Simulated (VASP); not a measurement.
# CdTe (F-43m) in VASP: single point with PBE

Aim: the single point of CdTe with PBE.

Program: VASP 6.6.1. These are calculated values, not measurements. Logs are shortened: lines on timing, memory, paths and dates and some standing lists are left out, and cuts for length are marked.

### Step 1. The cell of the first run

The structure is cubic, space group F-43m (No. 216). The conventional cell has a = 6.619 Å, b = 6.619 Å, c = 6.619 Å, α = 90.00°, β = 90.00°, γ = 90.00°. Cd (site symmetry -43m) has 4 Te at 2.87 Å within 3.8 Å. Te (site symmetry -43m) has 4 Cd at 2.87 Å within 3.8 Å.

### Step 2. Single point, PBE

The input, INCAR:

```
  PREC = Accurate
  ENCUT = 500
  EDIFF = 1E-6
  ISMEAR = 0
  SIGMA = 0.02
  LREAL = F
  LASPH = T
  NELM = 120
  ALGO = Normal
  ISIF = 2
  LWAVE = F
  LCHARG = T
  GGA = PE
  LELF = T
  LVHAR = T
  NBANDS = 16
  GGA_COMPAT = F
```

The input, KPOINTS:

```
Automatic mesh
0
Gamma
  10 10 10
```

The input, POSCAR:

```
CdTe
1.0
    0.0000000000      3.3096311549      3.3096311549
    3.3096311549      0.0000000000      3.3096311549
    3.3096311549      3.3096311549      0.0000000000
Cd Te
1 1
Direct
    0.0000000000      0.0000000000      0.0000000000
    0.7500000000      0.7500000000      0.7500000000
```

Potentials or basis: VASP PAW PBE potentials, release 64 (Cd, Te).

Launch:

```bash
$ cat potpaw_PBE.64/Cd/POTCAR potpaw_PBE.64/Te/POTCAR > POTCAR
$ mpirun -np 1 vasp_std > vasp.out
```

OUTCAR:

```text
PREC = Accurate
   ENCUT = 500
   EDIFF = 1E-6
   ISMEAR = 0
   LREAL = F
   LASPH = T
   NELM = 120
   ISIF = 2
   GGA = PE

 ion  position               nearest neighbor table
   1  0.000  0.000  0.000-   2 2.87   2 2.87   2 2.87   2 2.87
   2  0.750  0.750  0.750-   1 2.87   1 2.87   1 2.87   1 2.87

  LATTYP: Found a face centered cubic cell.
 ALAT       =     6.6192623098

  Lattice vectors:

 A1 = (   0.0000000000,   3.3096311549,   3.3096311549)
 A2 = (   3.3096311549,   0.0000000000,   3.3096311549)
 A3 = (   3.3096311549,   3.3096311549,   0.0000000000)

Analysis of symmetry for initial positions (statically):
=====================================================================
 Subroutine PRICEL returns:
 Original cell was already a primitive cell.

 Routine SETGRP: Setting up the symmetry group for a
 face centered cubic supercell.

 Subroutine GETGRP returns: Found 24 space group operations
 (whereof 24 operations were pure point group operations)
 out of a pool of 48 trial point group operations.

The static configuration has the point symmetry T_d .

Analysis of symmetry for dynamics (positions and initial velocities):
=====================================================================
 Subroutine PRICEL returns:
 Original cell was already a primitive cell.

 Routine SETGRP: Setting up the symmetry group for a
 face centered cubic supercell.

 Subroutine GETGRP returns: Found 24 space group operations
 (whereof 24 operations were pure point group operations)
 out of a pool of 48 trial point group operations.

The dynamic configuration has the point symmetry T_d .

 Subroutine INISYM returns: Found 24 space group operations
 (whereof 24 operations are pure point group operations),
 and found     1 'primitive' translations

----------------------------------------------------------------------------------------

                                     Primitive cell

  volume of cell :      72.5051

  direct lattice vectors                    reciprocal lattice vectors
     0.000000000  3.309631155  3.309631155    -0.151074237  0.151074237  0.151074237
     3.309631155  0.000000000  3.309631155     0.151074237 -0.151074237  0.151074237
     3.309631155  3.309631155  0.000000000     0.151074237  0.151074237 -0.151074237

  length of vectors
     4.680525266  4.680525266  4.680525266     0.261668253  0.261668253  0.261668253

  position of ions in fractional coordinates (direct lattice)
     0.000000000  0.000000000  0.000000000
     0.750000000  0.750000000  0.750000000

  ion indices of the primitive-cell ions
   primitive index   ion index
                 1           1
                 2           2

----------------------------------------------------------------------------------------

 KPOINTS: Automatic mesh

Automatic generation of k-mesh.
 Grid dimensions read from file:
 generate k-points for:   10   10   10

 Generating k-lattice:

  Cartesian coordinates                     Fractional coordinates (reciprocal lattice)
    -0.015107424  0.015107424  0.015107424     0.100000000  0.000000000  0.000000000
     0.015107424 -0.015107424  0.015107424     0.000000000  0.100000000  0.000000000
     0.015107424  0.015107424 -0.015107424     0.000000000  0.000000000  0.100000000

  Length of vectors
     0.026166825  0.026166825  0.026166825

  Shift w.r.t. Gamma in fractional coordinates (k-lattice)
     0.000000000  0.000000000  0.000000000

 Subroutine IBZKPT returns following result:
 ===========================================

 Found     47 irreducible k-points:

 Following reciprocal coordinates:
            Coordinates               Weight
  0.000000  0.000000  0.000000      1.000000
  0.100000  0.000000  0.000000      8.000000
  0.200000  0.000000  0.000000      8.000000
  0.300000  0.000000  0.000000      8.000000
  0.400000  0.000000  0.000000      8.000000
  0.500000  0.000000  0.000000      4.000000
[... 16 lines left out ...]
  0.300000  0.300000  0.000000      6.000000
  0.400000  0.300000  0.000000     24.000000
 [... further k-points ...]
   k-points           NKPTS =     47   k-points in BZ     NKDIM =     47   number of bands    NBANDS=     16
   number of dos      NEDOS =    301   number of ions     NIONS =      2
   total plane-waves  NPLWV =  46656
   dimension x,y,z NGX =    36 NGY =   36 NGZ =   36
   dimension x,y,z NGXF=    72 NGYF=   72 NGZF=   72
   ions per type =               1   1
   NGX,Y,Z   is equivalent  to a cutoff of  12.79, 12.79, 12.79 a.u.
   NGXF,Y,Z  is equivalent  to a cutoff of  25.57, 25.57, 25.57 a.u.
 SYSTEM =  unknown system
   PREC   = accura    normal or accurate (medium, high low for compatibility)
   ISTART =      0    job   : 0-new  1-cont  2-samecut
   ICHARG =      2    charge: 1-file 2-atom 10-const
   ISPIN  =      1    spin polarized calculation?
   LNONCOLLINEAR =      F non collinear calculations
   LSORBIT =      F    spin-orbit coupling
   LASPH  =      T    aspherical Exc in radial PAW
   ENCUT  =  500.0 eV  36.75 Ry    6.06 a.u.   8.53  8.53  8.53*2*pi/ulx,y,z
   NELM   =    120;   NELMIN=  2; NELMDL= -5     # of ELM steps
   EDIFF  = 0.1E-05   stopping-criterion for ELM
   LREAL  =      F    real-space projection
   EDIFFG = 0.1E-04   stopping-criterion for IOM
   NSW    =      0    number of steps for IOM
   IBRION =     -1    ionic relax: 0-MD 1-quasi-New 2-CG
   NFREE  =      0    steps in history (QN), initial steepest desc. (CG)
   ISIF   =      2    stress and relaxation
   ISYM   =      2    0-nonsym 1-usesym 2-fastsym
   POTIM  = 0.5000    time-step for ionic-motion
   TEBEG  =    0.0;   TEEND  =   0.0 temperature during run
   PSTRESS=    0.0 pullay stress
   NELECT =      18.0000    total number of electrons
   NUPDOWN=      -1.0000    fix difference up-down
   EMIN   =  10.00;   EMAX   =-10.00  energy-range for DOS
   EFERMI =   0.00;   METHOD = LEGACY
   ISMEAR =     0;   SIGMA  =   0.02  broadening in eV -4-tet -1-fermi 0-gaus
   EFERMI_NEDOS =   21; number of points for ismear=-14 and -15
   IALGO  =     38    algorithm
   IMIX   =      4    mixing-type and parameters
     AMIX     =   0.40;   BMIX     =  1.00
     AMIX_MAG =   1.60;   BMIX_MAG =  1.00
  volume/ion in A,a.u.               =      36.25       244.64
  Fermi-wavevector in a.u.,A,eV,Ry     =   1.028907  1.944352 14.403799  1.058649
  Thomas-Fermi vector in A             =   2.162927
   LORBIT       =      0    0 simple, 1 ext, 2 COOP (PROOUT), +10 PAW based schemes
   GGA     = PE    functional components
   LHFCALC =     F    Hartree Fock is set to
   AEXX    =    0.0000 exact exchange contribution
   IVDW    =     0    specifies the selected vdW correction
   LEPSILON=     F    determine dielectric tensor
   LRPA    =     F    only Hartree local field effects (RPA)
 non-spin polarized calculation
 Gauss-broadening in eV      SIGMA  =   0.02
  energy-cutoff  :      500.00
  volume of cell :       72.51
 maximum number of plane-waves:      1856
 NGX is ok and might be reduce to    36
   NGX = 17   NGY = 17   NGZ = 17

 number of electron      18.0000006 magnetization

 Free energy of the ion-electron system (eV)
  ---------------------------------------------------
  ext. energy  EPLUGINS =         0.00000000
  ---------------------------------------------------
  free energy    TOTEN  =        -4.81279980 eV

  energy without entropy =       -4.81279980  energy(sigma->0) =       -4.81279980

 E-fermi :   1.9015     XC(G=0):  -8.3074

 val. band max:        1.7923802649   @ k =   0.0000   0.0000   0.0000
 cond. band min:       2.3742108273   @ k =   0.0000   0.0000   0.0000
 fundamental gap:      0.5818305623
 Fermi energy:         1.9015025036

 k-point     1 :       0.0000    0.0000    0.0000
  band No.  band energies     occupation
      1      -9.0393      2.00000
      2      -6.2946      2.00000
      3      -6.2946      2.00000
      4      -6.2946      2.00000
      5      -6.0781      2.00000
      6      -6.0781      2.00000
[... 8 lines left out ...]
     15      11.0387      0.00000
     16      11.0387      0.00000

 k-point     2 :       0.1000    0.0000    0.0000
  band No.  band energies     occupation
      1      -9.0066      2.00000
      2      -6.2886      2.00000
      3      -6.2886      2.00000
      4      -6.2677      2.00000
      5      -6.0786      2.00000
      6      -6.0786      2.00000
[... 8 lines left out ...]
     15      10.5308      0.00000
     16      10.5308      0.00000

 k-point     3 :       0.2000    0.0000    0.0000
  band No.  band energies     occupation
      1      -8.9209      2.00000
      2      -6.2736      2.00000
      3      -6.2736      2.00000
      4      -6.1819      2.00000
      5      -6.0788      2.00000
      6      -6.0788      2.00000
[... 8 lines left out ...]
     15      10.1677      0.00000
     16      10.1990      0.00000

 k-point     4 :       0.3000    0.0000    0.0000
  band No.  band energies     occupation
      1      -8.8154      2.00000
      2      -6.2571      2.00000
      3      -6.2571      2.00000
      4      -6.0768      2.00000
      5      -6.0768      2.00000
      6      -6.0338      2.00000
[... 8 lines left out ...]
     15      10.3891      0.00000
     16      10.3891      0.00000

 k-point     5 :       0.4000    0.0000    0.0000
  band No.  band energies     occupation
      1      -8.7314      2.00000
      2      -6.2458      2.00000
      3      -6.2458      2.00000
      4      -6.0727      2.00000
      5      -6.0727      2.00000
      6      -5.8606      2.00000
[... 8 lines left out ...]
     15      11.1758      0.00000
     16      11.1758      0.00000

 k-point     6 :       0.5000    0.0000    0.0000
  band No.  band energies     occupation
      1      -8.6999      2.00000
      2      -6.2420      2.00000
      3      -6.2420      2.00000
      4      -6.0705      2.00000
      5      -6.0705      2.00000
      6      -5.7748      2.00000
[... 8 lines left out ...]
     15      11.9457      0.00000
     16      11.9457      0.00000

 k-point     7 :       0.1000    0.1000    0.0000
  band No.  band energies     occupation
      1      -8.9958      2.00000
      2      -6.2829      2.00000
      3      -6.2829      2.00000
      4      -6.2663      2.00000
      5      -6.0816      2.00000
      6      -6.0757      2.00000
[... 8 lines left out ...]
     15       9.9984      0.00000
     16      11.1252      0.00000

 k-point     8 :       0.2000    0.1000    0.0000
  band No.  band energies     occupation
      1      -8.9278      2.00000
      2      -6.2719      2.00000
      3      -6.2676      2.00000
      4      -6.2036      2.00000
      5      -6.0831      2.00000
      6      -6.0736      2.00000
[... 8 lines left out ...]
     15      10.6522      0.00000
     16      10.8808      0.00000

 k-point     9 :       0.3000    0.1000    0.0000
  band No.  band energies     occupation
      1      -8.8292      2.00000
      2      -6.2575      2.00000
      3      -6.2502      2.00000
      4      -6.1044      2.00000
      5      -6.0712      2.00000
      6      -6.0527      2.00000
[... 8 lines left out ...]
     15      10.7300      0.00000
     16      10.9312      0.00000
[... 172 lines left out ...]
 k-point    19 :       0.5000    0.2000    0.0000
  band No.  band energies     occupation
      1      -8.6647      2.00000
      2      -6.2240      2.00000
      3      -6.2125      2.00000
      4      -6.0976      2.00000
      5      -6.0668      2.00000
      6      -5.7418      2.00000
[... 8 lines left out ...]
     15      11.9988      0.00000
     16      12.0645      0.00000

 k-point    20 :      -0.4000    0.2000    0.0000
  band No.  band energies     occupation
      1      -8.6584      2.00000
      2      -6.2238      2.00000
      3      -6.2169      2.00000
      4      -6.0860      2.00000
      5      -6.0744      2.00000
      6      -5.7137      2.00000
[... 8 lines left out ...]
     15      10.9099      0.00000
     16      11.8988      0.00000

 k-point    21 :      -0.3000    0.2000    0.0000
  band No.  band energies     occupation
      1      -8.7019      2.00000
      2      -6.2301      2.00000
      3      -6.2280      2.00000
      4      -6.0826      2.00000
      5      -6.0811      2.00000
      6      -5.8261      2.00000
[... 8 lines left out ...]
     15      11.0506      0.00000
     16      12.2575      0.00000

 k-point    22 :      -0.2000    0.2000    0.0000
  band No.  band energies     occupation
      1      -8.7801      2.00000
      2      -6.2491      2.00000
      3      -6.2387      2.00000
      4      -6.0860      2.00000
      5      -6.0851      2.00000
      6      -5.9808      2.00000
[... 8 lines left out ...]
     15      11.2020      0.00000
     16      11.8645      0.00000

 k-point    23 :       0.3000    0.3000    0.0000
  band No.  band energies     occupation
      1      -8.7441      2.00000
      2      -6.2098      2.00000
      3      -6.2098      2.00000
      4      -6.1434      2.00000
      5      -6.0613      2.00000
      6      -5.9654      2.00000
[... 8 lines left out ...]
     15      11.7811      0.00000
     16      13.0179      0.00000

 k-point    24 :       0.4000    0.3000    0.0000
  band No.  band energies     occupation
      1      -8.6794      2.00000
      2      -6.1993      2.00000
      3      -6.1931      2.00000
      4      -6.1370      2.00000
      5      -6.0590      2.00000
      6      -5.8425      2.00000
[... 8 lines left out ...]
     15      12.1601      0.00000
     16      13.2112      0.00000

 [... further k-points ...]

------------------------ aborting loop because EDIFF is reached ----------------------------------------

  FORCE on cell =-STRESS in cart. coord.  units (eV):
  Direction    XX          YY          ZZ          XY          YZ          ZX
  --------------------------------------------------------------------------------------
  -------------------------------------------------------------------------------------
  Total        0.0434021      0.0434021      0.0434021     -0.0000000     -0.0000000     -0.0000000
  in kB        0.9590745      0.9590745      0.9590745     -0.0000000     -0.0000000     -0.0000000
  external PRESSURE =       0.9590745 kB  Pullay stress =       0.0000000 kB

 VOLUME and BASIS-vectors are now :
 -----------------------------------------------------------------------------
  energy-cutoff  :      500.00
  volume of cell :       72.51
      direct lattice vectors                 reciprocal lattice vectors
     0.000000000  3.309631155  3.309631155    -0.151074237  0.151074237  0.151074237
     3.309631155  0.000000000  3.309631155     0.151074237 -0.151074237  0.151074237
     3.309631155  3.309631155  0.000000000     0.151074237  0.151074237 -0.151074237

 POSITION                                       TOTAL-FORCE (eV/Angst)
 -----------------------------------------------------------------------------------
      0.00000      0.00000      0.00000        -0.000000     -0.000000     -0.000000
      4.96445      4.96445      4.96445         0.000000      0.000000      0.000000
 -----------------------------------------------------------------------------------
    total drift:                               -0.000000     -0.000000      0.000000

  FREE ENERGIE OF THE ION-ELECTRON SYSTEM (eV)
  ---------------------------------------------------
  free  energy   TOTEN  =        -4.8127998036 eV

  energy  without entropy=       -4.8127998036  energy(sigma->0) =       -4.81279980
```

Wall time 34 s (1 thread of Intel Xeon 8481C, shared host); peak memory 0.23 GiB.

What came out:

```yaml
Free_energy: -4.8128 eV
Pressure: 0.1 GPa
Band_gap_on_the_k_mesh: 0.58 eV
```

Caveat: semilocal functionals underestimate gaps, and a narrow one can read as zero; spin-orbit coupling is left out, which moves the levels of the heavy elements.
